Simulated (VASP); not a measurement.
A run of VASP 6.6.1:

File INCAR:

```
PREC = Accurate ; ENCUT = 1000
EDIFF = 1E-6 ; ISMEAR = -1
SIGMA = 0.05 ; LREAL = Auto
LASPH = T ; NELM = 120
ALGO = Normal ; ISIF = 2
LWAVE = F ; LCHARG = F
GGA = PE ; NBANDS = 108
ISYM = 0 ; GGA_COMPAT = F
```

The input KPOINTS:

```
regular mesh
0
Gamma
  1 1 1
```

Contents of POSCAR:

```
Ba8Zn3O11
1.0
    7.5350960000     -0.0410920000      0.1399040000
   -0.0410920000      7.6639600000     -0.3067190000
    0.1399040000     -0.3067190000      7.2967150000
Ba O Zn
8 11 3
Direct
    0.2987180484      0.1208884895      0.7272442389
    0.6458748078      0.6010402799      0.6300339268
    0.7796133903      0.1215601321      0.5040056752
    0.3964955720      0.6327363618      0.0122241238
    0.9535275761      0.7826495685      0.2119582814
    0.6770887381      0.0041013738      0.9571198199
    0.9950245290      0.3696072170      0.0265793092
    0.3159927330      0.0449431496      0.2835746320
    0.5447102641      0.9164512297      0.6432673963
    0.8842187755      0.6638651990      0.8883962614
    0.0879207200      0.9315495796      0.5489776557
    0.2074828169      0.5315959917      0.2356930365
    0.8254099297      0.4944352016      0.3431801187
    0.2520697700      0.5470385539      0.7141896798
    0.2156918187      0.9136229088      0.9570493512
    0.4747954072      0.3154072054      0.4433664472
    0.5724679003      0.3349609683      0.9936215604
    0.9243435293      0.1209027888      0.2024524495
    0.5744408062      0.8660602805      0.2168024346
    0.0874173180      0.7852935790      0.7603814085
    0.6229385855      0.3913967616      0.2495584963
    0.2559371120      0.4900305293      0.4634222452
```

Potentials or basis: VASP PAW PBE potentials, release 64 (Ba_sv, O_h, Zn).

The run is started by

```sh
$ cat potpaw_PBE.64/Ba_sv/POTCAR potpaw_PBE.64/O_h/POTCAR potpaw_PBE.64/Zn/POTCAR > POTCAR
$ mpirun -np 1 vasp_gam > vasp.out
```

Hardware: 1 thread of Intel(R) Xeon(R) Platinum 8259CL CPU @ 2.50GHz (Skylake/Cascade Lake), on a shared host.

Task: How long does it take, and how much memory?

Result: Run time: 4.2 min on 1 thread of Intel(R) Xeon(R) Platinum 8259CL CPU @ 2.50GHz (Skylake/Cascade Lake), on a shared host, peak memory 0.93 GiB. Counts: scf iterations 20, k points 1.
